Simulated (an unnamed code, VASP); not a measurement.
# SiC: VASP beside the unnamed code

```xyz
4
Lattice="3.0973 0.0000 0.0000 -1.5487 2.6824 0.0000 0.0000 0.0000 4.8838" Properties=species:S:1:pos:R:3 pbc="T T T"
Si    0.0000    1.7882    0.0102
Si    1.5487    0.8941    2.4522
C     0.0000    1.7882    1.8700
C     1.5487    0.8941    4.3120
```

Alike in both runs: functional LDA; k mesh 12 × 12 × 6; occupations gaussian, width 0.05 eV; no spin polarisation.

The unnamed code relaxed the structure, and its values are those at the end. VASP's run is a single point on that final structure, the one shown.

|  | VASP | unnamed code |
| --- | --- | --- |
| version | VASP 6.6.1 | unnamed code |
| potentials or method | VASP PAW LDA potentials, release 64 (Si, C), cutoff 520 eV | scalar-relativistic, plane waves, PAW |
| valence electrons in the cell | 16 | 16 |

|  | VASP | unnamed code | unnamed code less VASP |
| --- | --- | --- | --- |
| gap on the k mesh at the Fermi level (eV) | 2.16 | 2.17 | +0.015 |
| least direct gap on the mesh (eV) | 3.58 | 3.59 | +0.013 |
| pressure (GPa) | 0.4 | 0.0 | -0.41 |

LDA's correlation is that of Perdew and Zunger in VASP and of Perdew and Wang (1992) in the unnamed code. The unnamed code's warnings: stress scf threshold loose.

Run times:

|  | VASP | unnamed code |
| --- | --- | --- |
| wall time | not given | 42 s |
| run on | 1 core | 1 thread |
| processor | Intel Xeon Platinum 8175M (Skylake/Cascade Lake) | Arm Neoverse N1 |
| launch command | `mpirun -np 1 vasp_std > vasp.out` | `dft run input.yaml --threads 1 --pin off --max-ram 2048MiB --backend cpu --events-out ev --progress --plain --runs-dir out` |

Each time is that of a single run on a host shared with other jobs, which can slow it. The unnamed code's time covers its whole relaxation, of 5 steps. The unnamed code was a development build.
